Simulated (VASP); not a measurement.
Wanted: the native input for a VASP 6.6.1 run.

| Property | Result |
| --- | --- |
| Task | single point |
| Functional | PBEsol |
| Potentials or basis | VASP PAW PBE potentials, release 64 (Cd_sv_GW, H, O) |
| Cutoff | 700 eV |
| k mesh | 6 × 6 × 4 |
| Occupations | fermi-dirac, width 0.2 eV |
| Spin | no spin polarisation |
| Dipole correction | no |
| Further INCAR settings | ALGO = Normal; EDIFF = 1e-06; NBANDS = 25 |

The structure of CdH2O2 lies in POSCAR:

```
CdH2O2
1.0
    3.5019706991      0.0000000000      0.0000000000
   -1.7509853495      3.0327955887      0.0000000000
    0.0000000000      0.0000000000      4.5691751517
Cd H O
1 2 2
Direct
    0.0000000000      0.0000000000      0.0000000000
    0.6666666667      0.3333333333      0.5468707629
    0.3333333333      0.6666666667      0.4531292371
    0.6666666667      0.3333333333      0.7582065004
    0.3333333333      0.6666666667      0.2417934996
```

One way to write it, as run:

INCAR

```
SYSTEM = CdH2O2
ALGO = Normal
EDIFF = 1E-6
ENCUT = 700
GGA = PS
GGA_COMPAT = .False.
ISIF = 2
ISMEAR = -1
LASPH = .True.
LCHARG = .False.
LREAL = .False.
LWAVE = .False.
NBANDS = 25
NELM = 120
PREC = Accurate
SIGMA = 0.2
```

KPOINTS

```
k-points
0
Gamma
  6 6 4
  0 0 0
```

Potentials or basis: VASP PAW PBE potentials, release 64 (Cd_sv_GW, H, O).

Run with:

```sh
$ cat potpaw_PBE.64/Cd_sv_GW/POTCAR potpaw_PBE.64/H/POTCAR potpaw_PBE.64/O/POTCAR > POTCAR
$ mpirun -np 1 vasp_std > vasp.out
```

It gave:

```json
{"Pressure": "1.2 GPa", "Largest force": "0.768 eV/Å", "Band gap on the k mesh": "1.64 eV (least direct gap 2.01 eV)"}
```

Caveat: the PAW data sets were made with another functional, which shifts forces and pressure a little.

It took 79 s on 1 thread of AMD EPYC 7R43 64-Core Processor (Zen 3), with other jobs on the host, peak memory 0.18 GiB.
